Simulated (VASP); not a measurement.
Input of a VASP 6.6.1 run:

The input INCAR:

```
PREC = Accurate ; ENCUT = 520
EDIFF = 1E-6 ; ISMEAR = 0
SIGMA = 0.1 ; LREAL = False
LASPH = True ; NELM = 100
ALGO = Normal ; ISIF = 2
LWAVE = False ; LCHARG = False
GGA = PS ; NBANDS = 15
```

File KPOINTS:

```
regular mesh
0
Gamma
  1 1 1
```

File POSCAR:

```
TiSi
1.0
    1.8095908619     -2.0951344723     -0.0054632412
    1.8308888469      2.1134006668     -0.0030200312
   -0.0088839883      0.0021943956      3.7788288131
Ti Si
1 1
Direct
    0.4914330599      0.5029933751     -0.0152611325
   -0.0332980432     -0.0074852665      0.4997889997
```

Potentials or basis: VASP PAW PBE potentials, release 64 (Ti_sv, Si).

Command:

```sh
$ cat potpaw_PBE.64/Ti_sv/POTCAR potpaw_PBE.64/Si/POTCAR > POTCAR
$ mpirun -np 1 vasp_gam > vasp.out
```

Predict the largest force.

0.773 eV/Å.

Predict the pressure.

-13.1 GPa.

Stress tensor (GPa, compression positive):
```
 -36.04    0.35    1.48
   0.35 -108.45   -0.31
   1.48   -0.31  105.24
```

Caveat: the k points lie up to 2.29 Å⁻¹ apart; the PAW data sets were made with another functional, which shifts forces and pressure a little.

The PBEsol single point behind this (2 atoms in its input) took 2.9 s (wall time) on one MPI rank of Intel Xeon 8259CL. The host was shared, so the time is rough.
